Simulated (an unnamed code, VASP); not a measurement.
**Two plane-wave programs on NbAs2**

```xyz
6
Lattice="4.6671 -1.6799 0.0023 4.6671 1.6799 0.0023 -3.8137 0.0000 6.7755" Properties=species:S:1:pos:R:3 pbc="T T T"
Nb    0.7181    0.0000    1.3265
Nb    4.8024    0.0000    5.4537
As    3.3685    0.0000    0.7348
As    2.1521    0.0000    6.0455
As    6.2164    0.0000    3.1996
As   -0.6958    0.0000    3.5806
```

Alike in both runs: functional PBEsol; k mesh 12 × 12 × 6; occupations fermi-dirac, width 0.15 eV; no spin polarisation.

The unnamed code relaxed the structure, and its values are those at the end. VASP's run is a single point on that final structure, the one shown.

|  | VASP | unnamed code |
| --- | --- | --- |
| version | VASP 6.6.1 | unnamed code |
| potentials or method | VASP PAW PBE potentials, release 64 (Nb_sv, As) | scalar-relativistic, plane waves, PAW |
| plane-wave cutoff (eV) | 500 | 600 |
| valence electrons in the cell | 46 | 86 |

VASP gave:

```
gap on the k mesh at the Fermi level (eV) : none
pressure (GPa)                            : 0.2
rms of the force components (eV/Å)        : 0.009
```

Task: What did the unnamed code give for the same quantities?

Result: gap on the k mesh at the Fermi level (eV): none; pressure (GPa): 0.0; rms of the force components (eV/Å): 0.000.

VASP's potentials were made for PBE, not for PBEsol. A gap of «none» marks a metal or a gap that the smearing closes. VASP's potentials hold 46 valence electrons a cell and the unnamed code's 86, so a difference there can come from the potentials and not from the codes.

Cost of the runs:

- unnamed code: 116 s of wall time on 8 threads of an Intel Xeon Platinum 8259CL (Skylake/Cascade Lake), started by `dft run input.yaml --threads 8 --pin off --max-ram 20480MiB --backend cpu --events-out ev --progress --plain --runs-dir out`.

Each run was timed once on a shared host, so it is rough. The unnamed code's time covers its whole relaxation, of 5 steps. The unnamed code was a development build.
